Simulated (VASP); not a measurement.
Set up this calculation in VASP 6.6.1, as the native input.

* Task: single point
* Functional: PBE
* Potentials or basis: VASP PAW PBE potentials, release 64 (Cs_sv, I)
* Cutoff: 500 eV
* k mesh: 6 × 6 × 6
* Occupations: gaussian, width 0.01 eV
* Spin: no spin polarisation
* Dipole correction: no
* Further INCAR settings: ALGO = Normal; EDIFF = 1e-06; NBANDS = 15

The structure of CsI lies in POSCAR:

```
CsI
1.0
    4.6080831759      0.0000000000      0.0000000000
    0.0000000000      4.6080831759      0.0000000000
    0.0000000000      0.0000000000      4.6080831759
Cs I
1 1
Direct
    0.0000000000      0.0000000000      0.0000000000
    0.5000000000      0.5000000000      0.5000000000
```

The input as run:

INCAR

```
ALGO     = Normal         # electronic algorithm
EDIFF    = 1E-6           # SCF threshold, eV
ENCUT    = 500            # plane-wave cutoff, eV
GGA      = PE             # functional
GGA_COMPAT= F            
ISIF     = 2              # what is computed and relaxed
ISMEAR   = 0              # smearing method
LASPH    = T              # aspherical terms in the spheres
LCHARG   = F              # write CHGCAR
LREAL    = F              # projectors in reciprocal space
LWAVE    = F              # write WAVECAR
NBANDS   = 15             # bands
NELM     = 120            # most SCF steps
PREC     = Accurate       # precision mode
SIGMA    = 0.01           # smearing width, eV
```

KPOINTS

```
k-points
0
Gamma
  6 6 6
```

Potentials or basis: VASP PAW PBE potentials, release 64 (Cs_sv, I).

Launch:

```bash
$ cat potpaw_PBE.64/Cs_sv/POTCAR potpaw_PBE.64/I/POTCAR > POTCAR
$ mpirun -np 1 vasp_std > vasp.out
```

Results of the run:

```
Pressure               : 0.4 GPa
Band gap on the k mesh : 3.79 eV, indirect (least direct gap 3.88 eV)
```

Caveat: spin-orbit coupling is left out, which moves the levels of the heavy elements.

Run time: 12 s on 1 thread of Intel(R) Xeon(R) 6975P-C (Granite Rapids) (shared host), peak memory 0.21 GiB.
